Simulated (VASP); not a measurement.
Here is a VASP 6.6.1 calculation.

POSCAR

```
CdS
1.0
    4.1646212372      0.0000000000      0.0000000000
   -2.0823106186      3.6066677886      0.0000000000
    0.0000000000      0.0000000000      6.7659754123
Cd S
2 2
Direct
    0.3333333333      0.6666666667     -0.0009650885
    0.6666666667      0.3333333333      0.4990349115
    0.3333333333      0.6666666667      0.3759650885
    0.6666666667      0.3333333333      0.8759650885
```

INCAR.step1

```
SYSTEM = CdS
PREC = Accurate
ENCUT = 520
EDIFF = 1E-5
ISMEAR = 0
SIGMA = 0.01
LREAL = .False.
LASPH = .True.
NELM = 80
ALGO = Normal
ISIF = 2
LWAVE = .True.
GGA = PE
NBANDS = 26
KPAR = 2
```

File INCAR.step2:

```
SYSTEM = CdS
PREC = Accurate
ENCUT = 520
EDIFF = 1E-6
ISMEAR = 0
SIGMA = 0.01
LREAL = .False.
LASPH = .True.
NELM = 80
ALGO = Normal
ISIF = 2
LWAVE = .False.
LCHARG = .True.
GGA = PE
LHFCALC = .True.
HFSCREEN = 0.2079
PRECFOCK = Normal
LVHAR = .True.
ISTART = 1
NBANDS = 26
KPAR = 2
```

The input KPOINTS:

```
Automatic mesh
0
Gamma
  6 6 2
  0 0 0
```

Potentials or basis: VASP PAW PBE potentials, release 64 (Cd, S).

Launch:

```bash
$ cat potpaw_PBE.64/Cd/POTCAR potpaw_PBE.64/S/POTCAR > POTCAR
$ cp INCAR.step1 INCAR
$ mpirun -np 2 vasp_std > vasp.out
$ cp INCAR.step2 INCAR
$ mpirun -np 2 vasp_std > vasp.out
```

(1) Estimate the pressure.

(2) Estimate the band gap on the k mesh.

Results:

(1) 0.5 GPa.

(2) 2.19 eV.

Caveat: the k points lie up to 0.46 Å⁻¹ apart; the PAW data sets were made with another functional, which shifts forces and pressure a little.

Cost: the HSE06 single point behind this (4 atoms in its input) took 25 min of wall time on 2 MPI ranks of Intel Xeon Platinum 8488C (Sapphire Rapids). The host was shared with other jobs, which can slow a run.
